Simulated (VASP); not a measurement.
Write the native input for VASP 6.6.1 that does the following.

```yaml
Task: single point
Functional: PBEsol
Potentials_or_basis: VASP PAW PBE potentials, release 64 (Si, Ni)
Cutoff: 520 eV
k_mesh: 16 × 16 × 16
Occupations: gaussian, width 0.1 eV
Spin: no spin polarisation
Dipole_correction: no
Further_INCAR_settings: ALGO = Fast; EDIFF = 1e-06; NBANDS = 25
```

The structure of SiNi3 lies in POSCAR:

```
SiNi3
1.0
    3.3574083761      0.0000000000      0.0000000000
    0.0000000000      3.3574083761      0.0000000000
    0.0000000000      0.0000000000      3.5640890259
Si Ni
1 3
Direct
    0.0000000000      0.0000000000      0.0000000000
    0.0000000000      0.5000000000      0.5000000000
    0.5000000000      0.0000000000      0.5000000000
    0.5000000000      0.5000000000      0.0000000000
```

This cell differs from its parent crystal: biaxial strain in the a-b plane: -3.0 %, then relaxed in part.

These files were run (other wordings do the same):

INCAR

```
PREC = Accurate ; ENCUT = 520
EDIFF = 1E-6 ; ISMEAR = 0
SIGMA = 0.1 ; LREAL = False
LASPH = True ; NELM = 100
ALGO = Fast ; ISIF = 2
LWAVE = False ; LCHARG = False
GGA = PS ; NBANDS = 25
```

KPOINTS

```
regular mesh
0
Gamma
  16 16 16
```

Potentials or basis: VASP PAW PBE potentials, release 64 (Si, Ni).

Launch:

```bash
$ cat potpaw_PBE.64/Si/POTCAR potpaw_PBE.64/Ni/POTCAR > POTCAR
$ mpirun -np 1 vasp_std > vasp.out
```

It gave:

```
Pressure               : 8.6 GPa
Band gap on the k mesh : zero (bands 17 and 18 overlap by 0.44 eV)
```

Caveat: the cell differs from its parent crystal (biaxial strain in the a-b plane: -3.0 %, then relaxed in part); the stress differs along the axes, from 0 to 13 GPa; the PAW data sets were made with another functional, which shifts forces and pressure a little.

It took 8.9 min on 1 thread of Oxide Virtual Turin-like Processor, on a shared host, peak memory 0.39 GiB.
